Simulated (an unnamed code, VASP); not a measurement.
# One calculation of InGaSeS4, two programs

```
In Ga Se S
1.0
     6.04676    0.00000    0.00000
     0.00000    4.62478    0.00000
     0.00000    0.00000    6.28039
In Ga Se S
1 1 1 4
Direct
  0.00000 0.00000 0.00000
  0.50000 0.50000 0.00000
  0.00000 0.50000 0.50000
  0.72614 0.25640 0.23785
  0.27386 0.74360 0.23785
  0.27386 0.25640 0.76215
  0.72614 0.74360 0.76215
```

Alike in both runs: functional PBE; k mesh 6 × 8 × 6; occupations gaussian, width 0.1 eV; no spin polarisation.

The unnamed code relaxed the structure, and its values are those at the end. VASP's run is a single point on that final structure, the one shown.

```csv
,VASP,unnamed code
version,VASP 6.6.1,unnamed code
potentials or method,"VASP PAW PBE potentials, release 64 (In_d, Ga_d, Se, S)","scalar-relativistic, plane waves, PAW"
plane-wave cutoff (eV),500,420
valence electrons in the cell,56,66
```

VASP gave:

```
gap on the k mesh at the Fermi level (eV) : none
pressure (GPa)                            : -0.1
```

Problem. Which values does the unnamed code return?

Solution. gap on the k mesh at the Fermi level (eV): none; pressure (GPa): 0.0.

A gap of «none» marks a metal or a gap that the smearing closes. VASP's potentials hold 56 valence electrons a cell and the unnamed code's 66, so a difference there can come from the potentials and not from the codes.

Cost of the runs:

|  | unnamed code | VASP |
| --- | --- | --- |
| wall time | 152 s | not given |
| run on | 1 thread | 1 core |
| processor | Arm Neoverse V1 | virtual AMD Turin |
| launch command | `dft run input.yaml --threads 1 --pin off --max-ram 2560MiB --backend cpu --events-out ev --progress --plain --runs-dir out` | `mpirun -np 1 vasp_std > vasp.out` |

Each time is that of a single run on a shared host, so it is rough. The unnamed code's time covers its whole relaxation, of 2 steps. The unnamed code was a development build.
